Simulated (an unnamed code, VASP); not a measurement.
Ir in VASP and in the unnamed code

```
Ir
1.0
     0.00000    1.90541    1.90541
     1.90541    0.00000    1.90541
     1.90541    1.90541    0.00000
Ir
1
Direct
  0.00000 0.00000 0.00000
```

Alike in both runs: functional LDA; k mesh 18 × 18 × 18; occupations gaussian, width 0.1 eV; no spin polarisation.

The unnamed code relaxed the structure, and its values are those at the end. VASP's run is a single point on that final structure, the one shown.

```csv
,VASP,unnamed code
version,VASP 6.6.1,unnamed code
potentials or method,"VASP PAW LDA potentials, release 64 (Ir), cutoff 520 eV","scalar-relativistic, plane waves, PAW"
valence electrons in the cell,9,17
```

```tsv
	VASP	unnamed code	unnamed code less VASP
gap on the k mesh at the Fermi level (eV)	none	none	-
pressure (GPa)	2.7	0.0	-2.61
```

LDA's correlation is that of Perdew and Zunger in VASP and of Perdew and Wang (1992) in the unnamed code. A gap of «none» marks a metal or a gap that the smearing closes. VASP's potentials hold 9 valence electrons a cell and the unnamed code's 17, so a difference there can come from the potentials and not from the codes.

Spin-orbit coupling is off throughout.

Cost of the runs:

|  | VASP | unnamed code |
| --- | --- | --- |
| wall time | not given | 11 s |
| run on | 1 core | 1 thread |
| processor | Intel Xeon Platinum 8259CL (Skylake/Cascade Lake) | Arm Neoverse V1 |
| launch command | `mpirun -np 1 vasp_std > vasp.out` | `dft run input.yaml --threads 1 --pin off --max-ram 3072MiB --backend cpu --events-out ev --progress --plain --runs-dir out` |

Each time is that of a single run on a shared host, so it is rough. The unnamed code's time covers its whole relaxation, of 5 steps. The unnamed code was a development build. These times show the scale of the cost.
